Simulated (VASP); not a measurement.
The system is Ga4TeO.

```xyz
6
Lattice="2.6982 -4.6768 0.0000 2.6982 4.6768 0.0000 0.0000 0.0000 4.3732" Properties=species:S:1:pos:R:3 pbc="T T T"
Ga    2.6982    3.0860    0.0000
Ga    2.6982   -3.0860    0.0000
Ga    1.3491    2.3384    2.1866
Ga    1.3491   -2.3384    2.1866
Te    0.0000    0.0000    2.1866
O     2.6982    0.0000    0.0000
```

The cell was generated, and may not be a known phase.

- Program: VASP 6.6.1
- Task: relaxation of cell and atoms
- Functional: PBE
- Potentials or basis: VASP PAW PBE potentials, release 64 (Ga_d, Te, O)
- Cutoff: 600 eV
- k mesh: 4 × 4 × 4
- Occupations: gaussian, width 0.1 eV
- Spin: no spin polarisation

At the start: pressure 11.5 GPa; volume 18.40 Å³/atom.

Q: How do energy, volume and symmetry change on relaxing?

A: Over 23 steps the energy falls by 328.6 meV/atom and the volume is 22.20 Å³/atom (+20.7 %); space group Cmmm (No. 65, to 0.1 Å) before and after.

Step by step:
| step | energy change (eV) | largest force (eV/Å) | pressure (GPa) | volume (Å³) |
| --- | --- | --- | --- | --- |
| 1 | 0.0000 | 1.4616 | 11.53 | 110.37 |
| 2 | -0.9882 | 0.1850 | -0.49 | 132.68 |
| 3 | -0.9911 | 0.1228 | -1.12 | 134.78 |
| 4 | -0.9913 | 0.1397 | -0.96 | 134.26 |
| 5 | -1.0505 | 0.0049 | -0.72 | 132.30 |
| 6 | -1.1743 | 0.4651 | 0.62 | 126.18 |
| 7 | -1.1749 | 0.5627 | 0.97 | 124.89 |
| 8 | -1.2094 | 0.7028 | 0.76 | 125.40 |
| 9 | -1.2163 | 0.7809 | 0.68 | 125.65 |
| 10 | -1.2895 | 0.7845 | 0.13 | 127.20 |
| 11 | -1.4743 | 0.8013 | -1.03 | 131.81 |
| 12 | -1.7150 | 0.7110 | -2.52 | 140.81 |
| 13 | -1.8047 | 0.5620 | -1.80 | 138.97 |
| 14 | -1.8662 | 0.1878 | -0.55 | 136.16 |
| 15 | -1.9043 | 0.1476 | -0.32 | 135.09 |
| 16 | -1.9574 | 0.0208 | 0.29 | 132.57 |
| 17 | -1.9614 | 0.0450 | 0.63 | 131.45 |
| 18 | -1.9616 | 0.0307 | 0.54 | 131.66 |
| 19 | -1.9701 | 0.0270 | 0.13 | 132.86 |
| 20 | -1.9710 | 0.0501 | -0.02 | 133.34 |
| 21 | -1.9710 | 0.0520 | -0.05 | 133.38 |
| 22 | -1.9713 | 0.0407 | 0.04 | 133.30 |
| 23 | -1.9715 | 0.0293 | 0.20 | 133.21 |

Final structure:
```
CELL_PARAMETERS angstrom
2.26831 -5.55166 0.00000
2.26831 5.55166 0.00000
0.00000 0.00000 5.28917
ATOMIC_POSITIONS crystal
Ga 0.12400 0.87600 0.00000
Ga 0.87600 0.12400 0.00000
Ga 0.00000 0.50000 0.50000
Ga 0.50000 0.00000 0.50000
Te 0.00000 0.00000 0.50000
O 0.50000 0.50000 0.00000
```

Caveat: the volume moved by over 15 % at a fixed basis, so the end points are rough.

Time and hardware: the PBE cell relaxation behind this (6 atoms in its input) needed 28 min on one MPI rank of Intel Xeon Platinum 8259CL (Skylake/Cascade Lake). Command: `mpirun -np 1 vasp_std > vasp.out`. The host was shared with other jobs.
